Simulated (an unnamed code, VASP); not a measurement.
**GaP in VASP and in the unnamed code**

```
Ga P
1.0
    -0.01442    2.70666    2.73106
     2.70666   -0.01442    2.73106
     2.69224    2.69224    0.00000
Ga P
1 1
Cartesian
  0.0000 0.0000 -0.0042
  1.3461 1.3461 1.3698
```

Change from the starting cell: strained cell.

Alike in both runs: task relaxation of the atoms; functional PBEsol; k mesh 8 × 8 × 8; occupations gaussian, width 0.02 eV; no spin polarisation.

|  | VASP | unnamed code |
| --- | --- | --- |
| version | VASP 6.6.1 | unnamed code |
| potentials or method | VASP PAW PBE potentials, release 64 (Ga_d, P), cutoff 450 eV | scalar-relativistic, plane waves, PAW |
| valence electrons in the cell | 18 | 18 |

```tsv
	VASP	unnamed code	unnamed code less VASP
gap on the k mesh at the Fermi level, each at its own relaxed structure (eV)	1.41	1.41	-0.003
```

VASP's potentials were made for PBE, not for PBEsol, and the unnamed code warns of the same on its side. The unnamed code's warnings: stress scf threshold loose.

Cost of the runs:

|  | VASP | unnamed code |
| --- | --- | --- |
| wall time | not given | 3.2 s |
| run on | 1 core | 3 threads |
| processor | Intel Xeon 8259CL | Intel Xeon at 2.3 GHz |
| launch command | `mpirun -np 1 vasp_std > vasp.out` | `dft run input.yaml --threads 3 --pin off --max-ram 6144MiB --backend cpu --events-out ev --progress --plain --runs-dir out` |

Each time is that of a single run on a shared host, so it is rough. The unnamed code's time covers its whole relaxation, of 2 steps. The unnamed code was a development build. These times show the scale of the cost.
